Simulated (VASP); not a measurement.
Input of a VASP 6.6.1 run:

File INCAR:

```
  ALGO = Normal
  EDIFF = 1E-6
  ENCUT = 520
  GGA = PE
  ISIF = 2
  ISMEAR = 0
  LASPH = T
  LCHARG = T
  LELF = T
  LREAL = F
  LVHAR = T
  LWAVE = F
  NBANDS = 32
  NELM = 100
  PREC = Accurate
  SIGMA = 0.1
```

The input KPOINTS:

```
k-points
0
Gamma
  6 6 6
```

File POSCAR:

```
Zn2SnN2
1.0
   -1.8951336900      1.8951336900      5.0642573300
    1.8951336900     -1.8951336900      5.0642573300
    1.8951336900      1.8951336900     -5.0642573300
Zn Sn N
2 1 2
Direct
    0.7500000000      0.2500000000      0.5000000000
    0.2500000000      0.7500000000      0.5000000000
    0.0000000000      0.0000000000      0.0000000000
    0.3750000000      0.3750000000      0.0000000000
    0.6250000000      0.6250000000      0.0000000000
```

Potentials or basis: VASP PAW PBE potentials, release 64 (Zn, Sn_d, N).

Command:

```bash
$ cat potpaw_PBE.64/Zn/POTCAR potpaw_PBE.64/Sn_d/POTCAR potpaw_PBE.64/N/POTCAR > POTCAR
$ mpirun -np 1 vasp_std > vasp.out
```

Estimate the largest force.

1.508 eV/Å.

Predict the pressure.

-7.3 GPa.

Estimate the band gap on the k mesh.

zero (band 24 reaches 5.29 eV, above the bottom of band 25 at 4.85 eV).

Stress tensor (GPa, compression positive):
```
-11.27   0.00   0.00
  0.00 -11.27   0.00
  0.00   0.00   0.54
```

Caveat: the k points lie up to 0.39 Å⁻¹ apart; spin-orbit coupling is left out, which moves the levels of the heavy elements; forces of over 1 eV/Å act on the atoms, so gaps and moduli don't describe the material at rest.

Run time: the PBE single point behind this (5 atoms in its input) needed 5.7 min (wall time) on one MPI rank of AMD EPYC 7R13. The host was shared, so the time is rough.
